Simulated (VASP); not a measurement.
# LuTl2ClO4 (P4/mmm) in VASP: single point with r2SCAN

Aim: the single point of LuTl2ClO4 with r2SCAN.

Everything below comes from runs of VASP 6.6.1. Logs are shortened: lines on timing, memory, paths and dates and some standing lists are left out, and cuts for length are marked.

### 1 The cell of the first run

It takes space group P4/mmm (No. 123, tetragonal). The conventional cell has a = 3.835 Å, b = 3.835 Å, c = 8.884 Å, α = 90.00°, β = 90.00°, γ = 90.00°. Within 4.5 Å of Cl (site symmetry 4/mmm) lie 8 Tl at 3.34 Å and 8 O at 3.64 Å and 4 Cl at 3.84 Å and 2 Lu at 4.44 Å. Within 3.1 Å of Lu (site symmetry 4/mmm) lie 8 O at 2.35 Å. Within 3.0 Å of O (site symmetry 2mm) lie 2 Tl at 2.23 Å and 2 Lu at 2.35 Å and 5 O at 2.70 to 2.71 Å. Within 3.0 Å of Tl (site symmetry 4mm) lie 4 O at 2.23 Å.

### 2 Single point, r2SCAN

POSCAR reads:

```
LuTl2ClO4
1.0
    3.8352030000      0.0000000000      0.0000000000
    0.0000000000      3.8352030000      0.0000000000
    0.0000000000      0.0000000000      8.8838040000
Cl Lu O Tl
1 1 4 2
Direct
    0.0000000000      0.0000000000      0.5000000000
    0.0000000000      0.0000000000      0.0000000000
    0.5000000000      0.0000000000      0.8480000000
    0.0000000000      0.5000000000      0.8480000000
    0.5000000000      0.0000000000      0.1520000000
    0.0000000000      0.5000000000      0.1520000000
    0.5000000000      0.5000000000      0.7193000000
    0.5000000000      0.5000000000      0.2807000000
```

INCAR.step1 reads:

```
SYSTEM = LuTl2ClO4
PREC = Accurate ; ENCUT = 520
ISMEAR = -1 ; SIGMA = 0.1
LREAL = .FALSE. ; LASPH = .TRUE.
NELM = 80 ; NBANDS = 51
GGA = PE ; ALGO = Normal
EDIFF = 1E-4 ; LWAVE = .TRUE.
LCHARG = .FALSE.
```

INCAR.step2 reads:

```
SYSTEM = LuTl2ClO4
PREC = Accurate ; ENCUT = 520
EDIFF = 1E-6 ; ISMEAR = -1
SIGMA = 0.1 ; LREAL = .FALSE.
LASPH = .TRUE. ; NELM = 80
ALGO = Normal ; ISIF = 2
LWAVE = .FALSE. ; LCHARG = .FALSE.
METAGGA = R2SCAN ; LMIXTAU = .TRUE.
NBANDS = 51 ; ISTART = 1
```

KPOINTS reads:

```
regular mesh
0
G
  9 9 4
  0 0 0
```

Potentials or basis: VASP PAW PBE potentials, release 64 (Cl, Lu, O, Tl_d).

Run with:

```bash
$ cat potpaw_PBE.64/Cl/POTCAR potpaw_PBE.64/Lu/POTCAR potpaw_PBE.64/O/POTCAR potpaw_PBE.64/Tl_d/POTCAR > POTCAR
$ cp INCAR.step1 INCAR
$ mpirun -np 1 vasp_std > vasp.out
$ cp INCAR.step2 INCAR
$ mpirun -np 1 vasp_std > vasp.out
```

OUTCAR:

```text
SYSTEM = LuTl2ClO4
   PREC = Accurate
   ENCUT = 520
   EDIFF = 1E-6
   ISMEAR = -1
   LREAL = .FALSE.
   LASPH = .TRUE.
   NELM = 80
   ISIF = 2
   METAGGA = R2SCAN
   ISTART = 1

 ion  position               nearest neighbor table
   1  0.000  0.000  0.500-   7 3.34   8 3.34   7 3.34   8 3.34   7 3.34   8 3.34   7 3.34   8 3.34

   2  0.000  0.000  0.000-   3 2.35   4 2.35   5 2.35   6 2.35   4 2.35   6 2.35   3 2.35   5 2.35
                             7 3.68   8 3.68   7 3.68   8 3.68   7 3.68   8 3.68   7 3.68   8 3.68
   3  0.500  0.000  0.848-   7 2.23   7 2.23   2 2.35   2 2.35
   4  0.000  0.500  0.848-   7 2.23   7 2.23   2 2.35   2 2.35
   5  0.500  0.000  0.152-   8 2.23   8 2.23   2 2.35   2 2.35
   6  0.000  0.500  0.152-   8 2.23   8 2.23   2 2.35   2 2.35
   7  0.500  0.500  0.719-   3 2.23   4 2.23   3 2.23   4 2.23   1 3.34   1 3.34   1 3.34   1 3.34
                             2 3.68   2 3.68   2 3.68   2 3.68   8 3.90
   8  0.500  0.500  0.281-   5 2.23   6 2.23   5 2.23   6 2.23   1 3.34   1 3.34   1 3.34   1 3.34
                             2 3.68   2 3.68   2 3.68   2 3.68   7 3.90

  LATTYP: Found a simple tetragonal cell.
 ALAT       =     3.8352030000
 C/A-ratio  =     2.3163842957

  Lattice vectors:

 A1 = (   3.8352030000,   0.0000000000,   0.0000000000)
 A2 = (   0.0000000000,   3.8352030000,   0.0000000000)
 A3 = (   0.0000000000,   0.0000000000,   8.8838040000)

Analysis of symmetry for initial positions (statically):
=====================================================================
 Subroutine PRICEL returns:
 Original cell was already a primitive cell.

 Routine SETGRP: Setting up the symmetry group for a
 simple tetragonal supercell.

 Subroutine GETGRP returns: Found 16 space group operations
 (whereof 16 operations were pure point group operations)
 out of a pool of 16 trial point group operations.

The static configuration has the point symmetry D_4h.

Analysis of symmetry for dynamics (positions and initial velocities):
=====================================================================
 Subroutine PRICEL returns:
 Original cell was already a primitive cell.

 Routine SETGRP: Setting up the symmetry group for a
 simple tetragonal supercell.

 Subroutine GETGRP returns: Found 16 space group operations
 (whereof 16 operations were pure point group operations)
 out of a pool of 16 trial point group operations.

The dynamic configuration has the point symmetry D_4h.

 Subroutine INISYM returns: Found 16 space group operations
 (whereof 16 operations are pure point group operations),
 and found     1 'primitive' translations

----------------------------------------------------------------------------------------

                                     Primitive cell

  volume of cell :     130.6699

  direct lattice vectors                    reciprocal lattice vectors
     3.835203000  0.000000000  0.000000000     0.260742391  0.000000000  0.000000000
     0.000000000  3.835203000  0.000000000     0.000000000  0.260742391  0.000000000
     0.000000000  0.000000000  8.883804000     0.000000000  0.000000000  0.112564392

  length of vectors
     3.835203000  3.835203000  8.883804000     0.260742391  0.260742391  0.112564392

  position of ions in fractional coordinates (direct lattice)
     0.000000000  0.000000000  0.500000000
     0.000000000  0.000000000  0.000000000
     0.500000000  0.000000000  0.848000000
     0.000000000  0.500000000  0.848000000
     0.500000000  0.000000000  0.152000000
     0.000000000  0.500000000  0.152000000
     0.500000000  0.500000000  0.719300000
     0.500000000  0.500000000  0.280700000

  ion indices of the primitive-cell ions
   primitive index   ion index
                 1           1
                 2           2
                 3           3
                 4           4
                 5           5
                 6           6
                 7           7
                 8           8

----------------------------------------------------------------------------------------

 KPOINTS: regular mesh

Automatic generation of k-mesh.
 Grid dimensions read from file:
 generate k-points for:    9    9    4

 Generating k-lattice:

  Cartesian coordinates                     Fractional coordinates (reciprocal lattice)
     0.028971377  0.000000000  0.000000000     0.111111111  0.000000000  0.000000000
     0.000000000  0.028971377  0.000000000     0.000000000  0.111111111  0.000000000
     0.000000000  0.000000000  0.028141098     0.000000000  0.000000000  0.250000000

  Length of vectors
     0.028971377  0.028971377  0.028141098

  Shift w.r.t. Gamma in fractional coordinates (k-lattice)
     0.000000000  0.000000000  0.000000000

 Subroutine IBZKPT returns following result:
 ===========================================

 Found     45 irreducible k-points:

 Following reciprocal coordinates:
            Coordinates               Weight
  0.000000  0.000000  0.000000      1.000000
  0.111111  0.000000  0.000000      4.000000
  0.222222  0.000000  0.000000      4.000000
  0.333333  0.000000  0.000000      4.000000
  0.444444  0.000000  0.000000      4.000000
  0.111111  0.111111  0.000000      4.000000
[... 16 lines left out ...]
  0.333333  0.111111  0.250000     16.000000
  0.444444  0.111111  0.250000     16.000000
 [... further k-points ...]
   k-points           NKPTS =     45   k-points in BZ     NKDIM =     45   number of bands    NBANDS=     51
   number of dos      NEDOS =    301   number of ions     NIONS =      8
   total plane-waves  NPLWV =  63000
   dimension x,y,z NGX =    30 NGY =   30 NGZ =   70
   dimension x,y,z NGXF=    60 NGYF=   60 NGZF=  140
   ions per type =               1   1   4   2
   NGX,Y,Z   is equivalent  to a cutoff of  13.00, 13.00, 13.10 a.u.
   NGXF,Y,Z  is equivalent  to a cutoff of  26.01, 26.01, 26.20 a.u.
 SYSTEM =  LuTl2ClO4
   PREC   = accura    normal or accurate (medium, high low for compatibility)
   ISTART =      1    job   : 0-new  1-cont  2-samecut
   ICHARG =      0    charge: 1-file 2-atom 10-const
   ISPIN  =      1    spin polarized calculation?
   LNONCOLLINEAR =      F non collinear calculations
   LSORBIT =      F    spin-orbit coupling
   LASPH  =      T    aspherical Exc in radial PAW
   ENCUT  =  520.0 eV  38.22 Ry    6.18 a.u.   7.13  7.13 16.52*2*pi/ulx,y,z
   NELM   =     80;   NELMIN=  2; NELMDL=  0     # of ELM steps
   EDIFF  = 0.1E-05   stopping-criterion for ELM
   LREAL  =      F    real-space projection
   EDIFFG = 0.1E-04   stopping-criterion for IOM
   NSW    =      0    number of steps for IOM
   IBRION =     -1    ionic relax: 0-MD 1-quasi-New 2-CG
   NFREE  =      0    steps in history (QN), initial steepest desc. (CG)
   ISIF   =      2    stress and relaxation
   ISYM   =      2    0-nonsym 1-usesym 2-fastsym
   POTIM  = 0.5000    time-step for ionic-motion
   TEBEG  =    0.0;   TEEND  =   0.0 temperature during run
   PSTRESS=    0.0 pullay stress
   NELECT =      82.0000    total number of electrons
   NUPDOWN=      -1.0000    fix difference up-down
   EMIN   =  10.00;   EMAX   =-10.00  energy-range for DOS
   EFERMI =   0.00;   METHOD = LEGACY
   ISMEAR =    -1;   SIGMA  =   0.10  broadening in eV -4-tet -1-fermi 0-gaus
   EFERMI_NEDOS =   21; number of points for ismear=-14 and -15
   IALGO  =     38    algorithm
   IMIX   =      4    mixing-type and parameters
     AMIX     =   0.40;   BMIX     =  1.00
     AMIX_MAG =   1.60;   BMIX_MAG =  1.00
  volume/ion in A,a.u.               =      16.33       110.23
  Fermi-wavevector in a.u.,A,eV,Ry     =   1.401590  2.648620 26.728014  1.964454
  Thomas-Fermi vector in A             =   2.524436
   LORBIT       =      0    0 simple, 1 ext, 2 COOP (PROOUT), +10 PAW based schemes
   METAGGA = R2SCAN    functional components
   LHFCALC =     F    Hartree Fock is set to
   AEXX    =    0.0000 exact exchange contribution
   IVDW    =     0    specifies the selected vdW correction
   LEPSILON=     F    determine dielectric tensor
   LRPA    =     F    only Hartree local field effects (RPA)
 non-spin polarized calculation
  energy-cutoff  :      520.00
  volume of cell :      130.67
 maximum number of plane-waves:      3548
 NGX is ok and might be reduce to    30

 number of electron      82.0000031 magnetization

 Free energy of the ion-electron system (eV)
  ---------------------------------------------------
  ext. energy  EPLUGINS =         0.00000000
  ---------------------------------------------------
  free energy    TOTEN  =      -186.39097461 eV

  energy without entropy =     -186.30214434  energy(sigma->0) =     -186.34655947

 E-fermi :   3.1613     XC(G=0): -11.1525

 val. band max:        3.1570569727   @ k =   0.4444   0.3333   0.2500
 cond. band min:       3.1623010091   @ k =   0.1111   0.0000   0.2500
 fundamental gap:      0.0052440364
 Fermi energy:         3.1613005164

 k-point     1 :       0.0000    0.0000    0.0000
  band No.  band energies     occupation
      1     -52.0961      2.00000
      2     -22.2440      2.00000
      3     -22.1070      2.00000
      4     -22.1070      2.00000
      5     -15.5972      2.00000
      6     -14.8748      2.00000
[... 43 lines left out ...]
     50      11.8701      0.00000
     51      13.1147      0.00000

 k-point     2 :       0.1111    0.0000    0.0000
  band No.  band energies     occupation
      1     -52.0958      2.00000
      2     -22.2346      2.00000
      3     -22.1387      2.00000
      4     -22.1059      2.00000
      5     -15.5332      2.00000
      6     -14.8616      2.00000
[... 43 lines left out ...]
     50      12.0421      0.00000
     51      12.3896      0.00000

 k-point     3 :       0.2222    0.0000    0.0000
  band No.  band energies     occupation
      1     -52.0948      2.00000
      2     -22.2172      2.00000
      3     -22.2106      2.00000
      4     -22.1031      2.00000
      5     -15.3635      2.00000
      6     -14.8274      2.00000
[... 1123 lines left out ...]
     50      12.1523      0.00000
     51      12.3227      0.00000

 k-point    24 :       0.4444    0.1111    0.2500
  band No.  band energies     occupation
      1     -52.0927      2.00000
      2     -22.3564      2.00000
      3     -22.1559      2.00000
      4     -22.1290      2.00000
      5     -14.9052      2.00000
      6     -14.7394      2.00000
[... 43 lines left out ...]
     50      12.3006      0.00000
     51      12.4037      0.00000

 [... further k-points ...]

------------------------ aborting loop because EDIFF is reached ----------------------------------------

  FORCE on cell =-STRESS in cart. coord.  units (eV):
  Direction    XX          YY          ZZ          XY          YZ          ZX
  --------------------------------------------------------------------------------------
  -------------------------------------------------------------------------------------
  Total        0.6648075      0.6648075     -5.3743053      0.0000000      0.0000000     -0.0000000
  in kB        8.1513739      8.1513739    -65.8957236      0.0000000      0.0000000     -0.0000000
  external PRESSURE =     -16.5309920 kB  Pullay stress =       0.0000000 kB

 VOLUME and BASIS-vectors are now :
 -----------------------------------------------------------------------------
  energy-cutoff  :      520.00
  volume of cell :      130.67
      direct lattice vectors                 reciprocal lattice vectors
     3.835203000  0.000000000  0.000000000     0.260742391  0.000000000  0.000000000
     0.000000000  3.835203000  0.000000000     0.000000000  0.260742391  0.000000000
     0.000000000  0.000000000  8.883804000     0.000000000  0.000000000  0.112564392

 POSITION                                       TOTAL-FORCE (eV/Angst)
 -----------------------------------------------------------------------------------
      0.00000      0.00000      4.44190         0.000000      0.000000      0.000000
      0.00000      0.00000      0.00000         0.000000      0.000000      0.000000
      1.91760      0.00000      7.53347         0.000000      0.000000     -0.260950
      0.00000      1.91760      7.53347         0.000000     -0.000000     -0.260950
      1.91760      0.00000      1.35034         0.000000     -0.000000      0.260950
      0.00000      1.91760      1.35034         0.000000      0.000000      0.260950
      1.91760      1.91760      6.39012         0.000000     -0.000000      1.000504
      1.91760      1.91760      2.49368        -0.000000     -0.000000     -1.000504
 -----------------------------------------------------------------------------------
    total drift:                                0.000000      0.000000      0.000000

  FREE ENERGIE OF THE ION-ELECTRON SYSTEM (eV)
  ---------------------------------------------------
  free  energy   TOTEN  =      -186.3909746106 eV

  energy  without entropy=     -186.3021443371  energy(sigma->0) =     -186.34655947
```

Wall time 26 min (1 thread of AMD EPYC (Zen 3), shared host); peak memory 0.43 GiB.

What came out:

- Free energy: -186.3910 eV
- Pressure: -1.7 GPa
- Largest force: 1.001 eV/Å
- Band gap on the k mesh: zero (bands 41 and 42 overlap by 0.20 eV)

Forces in eV/Å, atoms in the order of the input:
```
Cl   0.000  0.000  0.000
Lu   0.000  0.000  0.000
O    0.000  0.000 -0.261
O    0.000  0.000 -0.261
O    0.000  0.000  0.261
O    0.000  0.000  0.261
Tl   0.000  0.000  1.001
Tl   0.000  0.000 -1.001
```

Caveat: the stress differs along the axes, from -7 to 1 GPa; the PAW data sets were made with another functional, which shifts forces and pressure a little; spin-orbit coupling is left out, which moves the levels of the heavy elements.
